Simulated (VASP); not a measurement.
TeWO, a slab with vacuum:

```
W O Te
1.0
     3.17296    0.00000    0.00000
    -1.58648    2.74786    0.00000
     0.00000    0.00000   30.64549
W O Te
1 1 1
Direct
  0.33333 0.66667 0.30339
  0.66667 0.33333 0.33811
  0.66667 0.33333 0.23954
```

Base run:

```yaml
Program: VASP 6.6.1
Functional: PBE
Potentials_or_basis: VASP PAW PBE potentials, release 64 (W_sv, O, Te)
Cutoff: 520 eV
k_mesh: 12 × 12 × 1
Occupations: gaussian, width 0.01 eV
Spin: no spin polarisation
```

Its results: band gap on the k mesh 0.73 eV (least direct gap 1.69 eV); largest force 0.405 eV/Å.

**Question.** The run is repeated on the same cell with these changes: functional from PBE to r2SCAN; further incar settings from ALGO = Normal; EDIFF = 1e-07; NBANDS = 20 to ALGO = Normal; EDIFF = 1e-06; NBANDS = 20. What comes out?

**Answer.** Band gap on the k mesh 0.86 eV (least direct gap 1.86 eV); largest force 0.128 eV/Å.

Caveats: spin-orbit coupling is left out, which moves the levels of the heavy elements; the PAW data sets were made with another functional, which shifts forces and pressure a little (at least some runs).

A k mesh can miss the band edges.

Wall times with 3 atoms in the input: PBE single point, 6.1 min; r2SCAN single point, 16 min. They ran on one MPI rank of Intel Xeon 8259CL. Launch command: `mpirun -np 1 vasp_std > vasp.out`. The times give a sense of scale, and aren't a controlled comparison. The hosts were shared with other jobs.
